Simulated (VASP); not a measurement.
**Cd2S: single point with PBEsol**

Crystal: Cd2S.

```
Cd S
1.0
     3.96267    0.00000    0.00000
    -1.98134    3.43177    0.00000
     0.00000    0.00000    5.80919
Cd S
2 1
Direct
  0.66667 0.33333 0.57873
  0.33333 0.66667 0.93272
  0.33333 0.66667 0.36571
```

```json
{"Program": "VASP 6.6.1", "Task": "single point", "Functional": "PBEsol", "Potentials or basis": "VASP PAW PBE potentials, release 64 (Cd, S)", "Cutoff": "500 eV", "k mesh": "8 × 8 × 5", "Occupations": "methfessel-paxton, width 0.15 eV", "Spin": "no spin polarisation", "Dipole correction": "no", "Further INCAR settings": "ALGO = Normal; EDIFF = 1e-06; NBANDS = 22"}
```

```yaml
Pressure: -2.7 GPa
Largest_force: 0.118 eV/Å
Band_gap_on_the_k_mesh: 0.22 eV (least direct gap 0.56 eV)
```

Forces in eV/Å, atoms in the order of the input:
```
Cd   0.000  0.000 -0.118
Cd   0.000  0.000  0.006
S    0.000  0.000  0.112
```

Stress tensor (GPa, compression positive):
```
-2.50  0.00  0.00
 0.00 -2.50  0.00
 0.00  0.00 -3.21
```

Levels at points of the mesh, in eV from the valence-band top:
```
           k point  band 11  band 12  band 13  band 14  band 15  band 16  band 17  band 18  band 19  band 20
(0.00, 0.00, 0.00)    -7.55    -4.44    -3.66    -0.65    -0.65     3.17     5.04     6.81     6.81     8.32
(0.50, 0.00, 0.00)    -7.39    -4.43    -2.95    -1.53    -1.22     0.60     3.15     4.69     5.84     7.42
```

It took 76 s on 1 thread of Intel(R) Xeon(R) Processor (Emerald Rapids) (shared host), peak memory 0.21 GiB.

Caveat: the PAW data sets were made with another functional, which shifts forces and pressure a little. A k mesh can miss the band edges.
